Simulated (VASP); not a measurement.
# B16P15 (a cell with a defect) in VASP: notebook

The runs below take B16P15 (a cell with a defect) through single point, with PBE.

All numbers are computed with VASP 6.6.1; they aren't measurements. Logs are shortened: lines on timing, memory, paths and dates and some standing lists are left out, and cuts for length are marked.

**1. The cell of the first run**

The cell holds a defect, 31 atoms: a = 7.878 Å, b = 7.878 Å, c = 7.878 Å, α = 109.47°, β = 109.47°, γ = 109.47°.

**2. Single point, PBE**

INCAR

```
SYSTEM = B16P15
PREC     = Accurate       ! precision mode
ENCUT    = 420            ! plane-wave cutoff, eV
EDIFF    = 1E-6           ! SCF threshold, eV
ISMEAR   = -1             ! smearing method
SIGMA    = 0.01           ! smearing width, eV
LREAL    = Auto         
LASPH    = .True.         ! aspherical terms in the spheres
NELM     = 120            ! most SCF steps
ALGO     = Normal         ! electronic algorithm
ISIF     = 2              ! what is computed and relaxed
LWAVE    = .False.        ! write WAVECAR
LCHARG   = .True.         ! write CHGCAR
GGA      = PE             ! functional
LELF     = .True.         ! ELF
LVHAR    = .True.       
NBANDS   = 82             ! bands
NELECT   = 122.0        
GGA_COMPAT= .False.
```

KPOINTS

```
regular mesh
0
Gamma
  1 1 1
  0 0 0
```

POSCAR

```
B16P15
1.0
   -4.5480984000      4.5480984000     -4.5480984000
    4.5480984000      4.5480984000      4.5480984000
    4.5480984000     -4.5480984000     -4.5480984000
B P
16 15
Direct
   -0.0019817073     -0.0050395787     -0.0042845379
    0.0130931644      0.2524101062      0.7627794509
    0.0054772342      0.5113532724      0.5039277514
   -0.0050848724      0.7456317348      0.2422724627
    0.2511501290      0.0059345682      0.7492108130
    0.2372243090      0.2137971553      0.4666097374
    0.2512332407      0.5044474192      0.2657077516
    0.2461075820      0.7437525978     -0.0047933220
    0.5029552571     -0.0012935076      0.4964219771
    0.5001184671      0.2475231187      0.2442782460
    0.4960920590      0.4986119034      0.0191549286
    0.5063185308      0.7903495448      0.7562474902
    0.7367973833     -0.0093330215      0.2402187472
    0.7499814648      0.2472187057     -0.0069865463
    0.7715100227      0.5005588709      0.7502165081
    0.7477466846      0.7437840395      0.4931407157
   -0.0039314233     -0.0061814846      0.7454450634
    0.1267133974      0.3390426865      0.6017041100
   -0.0063272598      0.4979147989      0.2473953730
   -0.0025867954      0.7495886633     -0.0015659292
    0.2528579857     -0.0087050667      0.4973629199
    0.2527577240      0.2504254305      0.2453008712
    0.2499551241      0.5031747994      0.0158114433
    0.2506360680      0.7551901252      0.7517136173
    0.4999367428     -0.0003999474      0.2472986292
    0.5032042622      0.2498221015     -0.0055135131
    0.5061347178      0.7516169835      0.5036345520
    0.7585922064      0.0041832868      0.0098065161
    0.7507892749      0.2489064441      0.7436660781
    0.7438366989      0.4939529233      0.4970193697
    0.7509073462      0.7540282110      0.2453291248
```

Potentials or basis: VASP PAW PBE potentials, release 64 (B, P).

The run is started by

```console
cat potpaw_PBE.64/B/POTCAR potpaw_PBE.64/P/POTCAR > POTCAR
mpirun -np 1 vasp_gam > vasp.out
```

OUTCAR:

```text
SYSTEM = B16P15
   PREC = Accurate
   ENCUT = 420
   EDIFF = 1E-6
   ISMEAR = -1
   LREAL = Auto
   LASPH = .True.
   NELM = 120
   ISIF = 2
   GGA = PE
   NELECT = 122.0

 ion  position               nearest neighbor table
   1  0.998  0.995  0.996-  20 1.94  28 1.95  17 1.96  22 2.00
   2  0.013  0.252  0.763-  23 1.95  18 1.95  17 1.95  29 2.01
   3  0.005  0.511  0.504-  24 1.93  19 1.96  30 2.00  18 2.10
   4  0.995  0.746  0.242-  20 1.94  31 1.95  19 1.96  21 1.99
   5  0.251  0.006  0.749-  26 1.95  21 1.95  17 1.97  24 1.98
   6  0.237  0.214  0.467-  18 1.83  21 1.88  22 1.90
   7  0.251  0.504  0.266-  27 1.95  22 1.96  23 1.96  19 1.97
   8  0.246  0.744  0.995-  24 1.96  23 1.96  20 1.98  25 2.00
   9  0.503  0.999  0.496-  21 1.95  25 1.96  29 1.96  27 1.97
  10  0.500  0.248  0.244-  30 1.95  22 1.96  25 1.96  26 1.98
  11  0.496  0.499  0.019-  26 1.93  23 1.94  31 1.95
  12  0.506  0.790  0.756-  27 1.91  28 1.91  24 1.93
  13  0.737  0.991  0.240-  25 1.91  28 1.91  31 1.92
  14  0.750  0.247  0.993-  26 1.95  19 1.97  29 1.97  28 1.98
  15  0.772  0.501  0.750-  20 1.91  30 1.91  29 1.92
  16  0.748  0.744  0.493-  27 1.95  30 1.97  17 1.97  31 1.99
  17  0.996  0.994  0.745-   2 1.95   1 1.96   5 1.97  16 1.97
  18  0.127  0.339  0.602-   6 1.83   2 1.95   3 2.10  23 2.74  24 2.76
  19  0.994  0.498  0.247-   3 1.96   4 1.96   7 1.97  14 1.97
  20  0.997  0.750  0.998-  15 1.91   4 1.94   1 1.94   8 1.98
  21  0.253  0.991  0.497-   6 1.88   5 1.95   9 1.95   4 1.99
  22  0.253  0.250  0.245-   6 1.90   7 1.96  10 1.96   1 2.00
  23  0.250  0.503  0.016-  11 1.94   2 1.95   7 1.96   8 1.96  18 2.74
  24  0.251  0.755  0.752-  12 1.93   3 1.93   8 1.96   5 1.98  18 2.76
  25  0.500  1.000  0.247-  13 1.91   9 1.96  10 1.96   8 2.00
  26  0.503  0.250  0.994-  11 1.93   5 1.95  14 1.95  10 1.98
  27  0.506  0.752  0.504-  12 1.91   7 1.95  16 1.95   9 1.97
  28  0.759  0.004  0.010-  12 1.91  13 1.91   1 1.95  14 1.98
  29  0.751  0.249  0.744-  15 1.92   9 1.96  14 1.97   2 2.01
  30  0.744  0.494  0.497-  15 1.91  10 1.95  16 1.97   3 2.00
  31  0.751  0.754  0.245-  13 1.92  11 1.95   4 1.95  16 1.99

  LATTYP: Found a body centered cubic cell.
 ALAT       =     9.0961968000

  Lattice vectors:

 A1 = (  -4.5480984000,   4.5480984000,  -4.5480984000)
 A2 = (   4.5480984000,   4.5480984000,   4.5480984000)
 A3 = (   4.5480984000,  -4.5480984000,  -4.5480984000)

Analysis of symmetry for initial positions (statically):
=====================================================================
 Subroutine PRICEL returns:
 Original cell was already a primitive cell.

 Routine SETGRP: Setting up the symmetry group for a
 body centered cubic supercell.

 Subroutine GETGRP returns: Found  1 space group operations
 (whereof  1 operations were pure point group operations)
 out of a pool of 48 trial point group operations.

The static configuration has the point symmetry C_1 .

Analysis of symmetry for dynamics (positions and initial velocities):
=====================================================================
 Subroutine PRICEL returns:
 Original cell was already a primitive cell.

 Routine SETGRP: Setting up the symmetry group for a
 body centered cubic supercell.

 Subroutine GETGRP returns: Found  1 space group operations
 (whereof  1 operations were pure point group operations)
 out of a pool of 48 trial point group operations.

The dynamic configuration has the point symmetry C_1 .

 Subroutine INISYM returns: Found  1 space group operations
 (whereof  1 operations are pure point group operations),
 and found     1 'primitive' translations

----------------------------------------------------------------------------------------

                                     Primitive cell

  volume of cell :     376.3133

  direct lattice vectors                    reciprocal lattice vectors
    -4.548098400  4.548098400 -4.548098400     0.000000000  0.109936056 -0.109936056
     4.548098400  4.548098400  4.548098400     0.109936056  0.109936056  0.000000000
     4.548098400 -4.548098400 -4.548098400     0.109936056  0.000000000 -0.109936056

  length of vectors
     7.877537507  7.877537507  7.877537507     0.155473061  0.155473061  0.155473061

  position of ions in fractional coordinates (direct lattice)
     0.998018293  0.994960421  0.995715462
     0.013093164  0.252410106  0.762779451
     0.005477234  0.511353272  0.503927751
     0.994915128  0.745631735  0.242272463
     0.251150129  0.005934568  0.749210813
     0.237224309  0.213797155  0.466609737
[... 23 lines left out ...]
     0.743836699  0.493952923  0.497019370
     0.750907346  0.754028211  0.245329125

  ion indices of the primitive-cell ions
   primitive index   ion index
                 1           1
                 2           2
                 3           3
                 4           4
                 5           5
                 6           6
[... 23 lines left out ...]
                30          30
                31          31

----------------------------------------------------------------------------------------

 KPOINTS: regular mesh

Automatic generation of k-mesh.
 Grid dimensions read from file:
 generate k-points for:    1    1    1

 Generating k-lattice:

  Cartesian coordinates                     Fractional coordinates (reciprocal lattice)
     0.000000000  0.109936056 -0.109936056     1.000000000  0.000000000  0.000000000
     0.109936056  0.109936056  0.000000000     0.000000000  1.000000000  0.000000000
     0.109936056  0.000000000 -0.109936056     0.000000000  0.000000000  1.000000000

  Length of vectors
     0.155473061  0.155473061  0.155473061

  Shift w.r.t. Gamma in fractional coordinates (k-lattice)
     0.000000000  0.000000000  0.000000000

 Subroutine IBZKPT returns following result:
 ===========================================

 Found      1 irreducible k-points:

 Following reciprocal coordinates:
            Coordinates               Weight
  0.000000  0.000000  0.000000      1.000000
   k-points           NKPTS =      1   k-points in BZ     NKDIM =      1   number of bands    NBANDS=     82
   number of dos      NEDOS =    301   number of ions     NIONS =     31
   total plane-waves  NPLWV = 157464
   dimension x,y,z NGX =    54 NGY =   54 NGZ =   54
   dimension x,y,z NGXF=   108 NGYF=  108 NGZF=  108
   ions per type =              16  15
   NGX,Y,Z   is equivalent  to a cutoff of  11.40, 11.40, 11.40 a.u.
   NGXF,Y,Z  is equivalent  to a cutoff of  22.79, 22.79, 22.79 a.u.
 SYSTEM =  B16P15
   PREC   = accura    normal or accurate (medium, high low for compatibility)
   ISTART =      0    job   : 0-new  1-cont  2-samecut
   ICHARG =      2    charge: 1-file 2-atom 10-const
   ISPIN  =      1    spin polarized calculation?
   LNONCOLLINEAR =      F non collinear calculations
   LSORBIT =      F    spin-orbit coupling
   LASPH  =      T    aspherical Exc in radial PAW
   ENCUT  =  420.0 eV  30.87 Ry    5.56 a.u.  13.16 13.16 13.16*2*pi/ulx,y,z
   NELM   =    120;   NELMIN=  2; NELMDL= -5     # of ELM steps
   EDIFF  = 0.1E-05   stopping-criterion for ELM
   LREAL  =      T    real-space projection
   EDIFFG = 0.1E-04   stopping-criterion for IOM
   NSW    =      0    number of steps for IOM
   IBRION =     -1    ionic relax: 0-MD 1-quasi-New 2-CG
   NFREE  =      0    steps in history (QN), initial steepest desc. (CG)
   ISIF   =      2    stress and relaxation
   ISYM   =      2    0-nonsym 1-usesym 2-fastsym
   POTIM  = 0.5000    time-step for ionic-motion
   TEBEG  =    0.0;   TEEND  =   0.0 temperature during run
   PSTRESS=    0.0 pullay stress
   NELECT =     122.0000    total number of electrons
   NUPDOWN=      -1.0000    fix difference up-down
   EMIN   =  10.00;   EMAX   =-10.00  energy-range for DOS
   EFERMI =   0.00;   METHOD = LEGACY
   ISMEAR =    -1;   SIGMA  =   0.01  broadening in eV -4-tet -1-fermi 0-gaus
   EFERMI_NEDOS =   21; number of points for ismear=-14 and -15
   IALGO  =     38    algorithm
   IMIX   =      4    mixing-type and parameters
     AMIX     =   0.40;   BMIX     =  1.00
     AMIX_MAG =   1.60;   BMIX_MAG =  1.00
  volume/ion in A,a.u.               =      12.14        81.92
  Fermi-wavevector in a.u.,A,eV,Ry     =   1.124635  2.125252 17.208701  1.264804
  Thomas-Fermi vector in A             =   2.261308
   LORBIT       =      0    0 simple, 1 ext, 2 COOP (PROOUT), +10 PAW based schemes
   GGA     = PE    functional components
   LHFCALC =     F    Hartree Fock is set to
   AEXX    =    0.0000 exact exchange contribution
   IVDW    =     0    specifies the selected vdW correction
   LEPSILON=     F    determine dielectric tensor
   LRPA    =     F    only Hartree local field effects (RPA)
 non-spin polarized calculation
  energy-cutoff  :      420.00
  volume of cell :      376.31
 maximum number of plane-waves:      3698
 NGX is ok and might be reduce to    54
   NGX = 27   NGY = 27   NGZ = 27

 number of electron     122.0000001 magnetization

 Free energy of the ion-electron system (eV)
  ---------------------------------------------------
  ext. energy  EPLUGINS =         0.00000000
  ---------------------------------------------------
  free energy    TOTEN  =      -198.74652437 eV

  energy without entropy =     -198.74652437  energy(sigma->0) =     -198.74652437

 E-fermi :   6.7945     XC(G=0): -10.6301

 val. band max:        6.5174732884   @ k =   0.0000   0.0000   0.0000
 cond. band min:       7.6984070754   @ k =   0.0000   0.0000   0.0000
 fundamental gap:      1.1809337870
 Fermi energy:         6.7945240026

 k-point     1 :       0.0000    0.0000    0.0000
  band No.  band energies     occupation
      1      -8.5015      2.00000
      2      -6.1795      2.00000
      3      -6.0177      2.00000
      4      -5.9072      2.00000
      5      -5.8926      2.00000
      6      -5.8434      2.00000
[... 65 lines left out ...]
     72      10.1656      0.00000
     73      10.4145      0.00000
 [bands above 73 left out]

------------------------ aborting loop because EDIFF is reached ----------------------------------------

  FORCE on cell =-STRESS in cart. coord.  units (eV):
  Direction    XX          YY          ZZ          XY          YZ          ZX
  --------------------------------------------------------------------------------------
  -------------------------------------------------------------------------------------
  Total       -5.3966432     -7.5546593     -9.1476258      1.8946036      3.0768858     -1.6039365
  in kB      -22.9765460    -32.1644344    -38.9465888      8.0663931     13.1000338     -6.8288600
  external PRESSURE =     -31.3625230 kB  Pullay stress =       0.0000000 kB

 VOLUME and BASIS-vectors are now :
 -----------------------------------------------------------------------------
  energy-cutoff  :      420.00
  volume of cell :      376.31
      direct lattice vectors                 reciprocal lattice vectors
    -4.548098400  4.548098400 -4.548098400     0.000000000  0.109936056 -0.109936056
     4.548098400  4.548098400  4.548098400     0.109936056  0.109936056  0.000000000
     4.548098400 -4.548098400 -4.548098400     0.109936056  0.000000000 -0.109936056

 POSITION                                       TOTAL-FORCE (eV/Angst)
 -----------------------------------------------------------------------------------
      4.51470      4.53565     -4.54252         0.071822      0.002694     -0.107593
      4.55763     -2.26166     -2.38076         0.121527     -0.092816      0.032735
      4.59269      0.05868      0.00886        -0.451947     -0.181229     -0.789448
     -0.03189      6.81430     -2.23564         0.035742      0.030141     -0.081772
      2.29222     -2.23824     -4.52275        -0.018961      0.021040     -0.140284
      2.01564     -0.07090     -2.22874         0.199018     -0.175655      0.140185
[... 23 lines left out ...]
      1.12400      3.36910     -3.39699        -0.140187      0.178314     -0.068512
      1.12998      5.72881     -1.10159         0.052324      0.116676     -0.179777
 -----------------------------------------------------------------------------------
    total drift:                                0.000588     -0.000013      0.004010

  FREE ENERGIE OF THE ION-ELECTRON SYSTEM (eV)
  ---------------------------------------------------
  free  energy   TOTEN  =      -198.7465243744 eV

  energy  without entropy=     -198.7465243744  energy(sigma->0) =     -198.74652437
```

It took 2.1 min on 1 thread of Intel Xeon 8259CL, shared host; peak memory 0.36 GiB.

Results:

```
Free energy   : -198.7465 eV
Largest force : 3.059 eV/Å
```

Forces in eV/Å, atoms in the order of the input:
```
B    0.072  0.003 -0.108
B    0.122 -0.093  0.033
B   -0.452 -0.181 -0.789
B    0.036  0.030 -0.082
B   -0.019  0.021 -0.140
B    0.199 -0.176  0.140
B   -0.153  0.122 -0.041
B   -0.021 -0.006  0.012
B    0.015 -0.024 -0.075
B    0.056  0.053 -0.011
B    0.460  0.126 -0.534
B    0.062 -0.026 -0.049
B    0.091  0.200 -0.177
B    0.073  0.029 -0.035
B   -0.157  0.068 -0.057
B    0.051 -0.015 -0.111
P    0.063  0.040 -0.124
P   -0.386 -1.252  2.764
P   -0.020  0.118 -0.108
P    0.029 -0.016 -0.026
P    0.100  0.143 -0.069
P    0.068  0.047 -0.167
P   -0.296  0.161  0.053
P    0.216  0.236  0.091
P   -0.037  0.069 -0.061
P    0.031  0.102  0.054
P   -0.060 -0.039 -0.041
P    0.001  0.049 -0.009
P   -0.058 -0.085 -0.084
P   -0.140  0.178 -0.069
P    0.052  0.117 -0.180
```

Caveat: the k points lie up to 0.98 Å⁻¹ apart; the cell carries a net charge on a neutralising background, which shifts energy and pressure; the cell is charged against a uniform background, so pressure and absolute levels hang on convention.

**3. Single point, PBE**

INCAR

```
SYSTEM = B16P15
ALGO = Normal
EDIFF = 1E-6
ENCUT = 420
GGA = PE
GGA_COMPAT = .FALSE.
ISIF = 2
ISMEAR = -1
LASPH = .TRUE.
LCHARG = .FALSE.
LREAL = Auto
LWAVE = .FALSE.
NBANDS = 82
NELECT = 122.0
NELM = 120
PREC = Accurate
SIGMA = 0.01
```

KPOINTS

```
k-points
0
G
  1 1 1
  0 0 0
```

POSCAR

```
B16P15
1.0
   -4.5480984000      4.5480984000     -4.5480984000
    4.5480984000      4.5480984000      4.5480984000
    4.5480984000     -4.5480984000     -4.5480984000
B P
16 15
Direct
   -0.0007857130     -0.0052343854     -0.0075009371
    0.0212762547      0.2536632673      0.7621521557
   -0.0084135163      0.5323922851      0.4958237051
   -0.0039296643      0.7458813996      0.2408192180
    0.2509289377      0.0078536120      0.7477211795
    0.2508956271      0.2148136241      0.4666562403
    0.2509594999      0.5074985845      0.2712173070
    0.2510522859      0.7465858698     -0.0018127356
    0.5059277082      0.0009226933      0.4958238151
    0.5027195542      0.2464468447      0.2443413493
    0.4808976868      0.4832607623     -0.0080474292
    0.5102478653      0.7916339277      0.7551902351
    0.7298466761     -0.0162694369      0.2339323837
    0.7525537486      0.2461451801     -0.0081504393
    0.7723200316      0.5049801693      0.7550979988
    0.7493901187      0.7446751812      0.4902547843
   -0.0043801823     -0.0070102925      0.7420096716
    0.2513236081      0.3903462159      0.6980995618
   -0.0086962718      0.4969527484      0.2467812702
    0.0016177091      0.7513800713     -0.0009443507
    0.2509357537     -0.0135676484      0.4942750359
    0.2509198130      0.2490979527      0.2406753117
    0.2510825184      0.5090492325      0.0279633352
    0.2509299271      0.7436830083      0.7500494053
    0.5004672942      0.0007626264      0.2485498115
    0.5063155626      0.2481916398     -0.0025401825
    0.5106282441      0.7566897629      0.5064936590
    0.7610457593      0.0045667438      0.0113306695
    0.7556664781      0.2555267934      0.7449296831
    0.7408903026      0.4945828569      0.5012245338
    0.7463905135      0.7508336891      0.2402399649
```

Potentials or basis: VASP PAW PBE potentials, release 64 (B, P).

The run is started by

```console
cat potpaw_PBE.64/B/POTCAR potpaw_PBE.64/P/POTCAR > POTCAR
mpirun -np 1 vasp_gam > vasp.out
```

It took 1.8 min on 1 thread of Intel Xeon 8259CL, shared host; peak memory 0.36 GiB.

The run converged. Its results:

| Item | Value |
| --- | --- |
| Free energy | -196.7310 eV |
| Largest force | 0.058 eV/Å |

Forces on the atoms (eV/Å):
```
B   -0.004  0.000  0.003
B    0.019 -0.021 -0.005
B    0.009  0.002  0.013
B    0.002  0.003  0.001
B    0.009  0.009  0.009
B   -0.008 -0.004 -0.001
B    0.009 -0.006 -0.004
B    0.015  0.005  0.003
B   -0.002  0.001  0.001
B    0.000 -0.002 -0.001
B    0.013 -0.009 -0.013
B    0.004  0.002  0.001
B   -0.005 -0.001  0.000
B    0.005 -0.001 -0.001
B   -0.004  0.000 -0.004
B    0.006  0.002 -0.001
P   -0.003  0.005 -0.002
P   -0.003  0.022 -0.002
P   -0.001  0.006 -0.003
P   -0.003  0.004  0.002
P    0.008  0.007  0.005
P    0.007 -0.007 -0.008
P   -0.030  0.006  0.009
P   -0.037 -0.032 -0.031
P   -0.002  0.002  0.006
P   -0.003  0.000  0.006
P    0.002  0.002  0.007
P    0.006 -0.003  0.008
P   -0.005  0.003  0.001
P    0.005  0.008 -0.005
P   -0.008 -0.001  0.006
```

Levels at points of the mesh, in eV from the Fermi level:
```csv
k point,band 59,band 60,band 61,band 62,band 63,band 64
"(0.00, 0.00, 0.00)",-0.85,-0.20,-0.14,0.14,0.77,1.40
```

Caveat: the k points lie up to 0.98 Å⁻¹ apart; the cell carries a net charge on a neutralising background, which shifts energy and pressure; the cell is charged against a uniform background, so pressure and absolute levels hang on convention.

(Continued in part 2 of 2.)
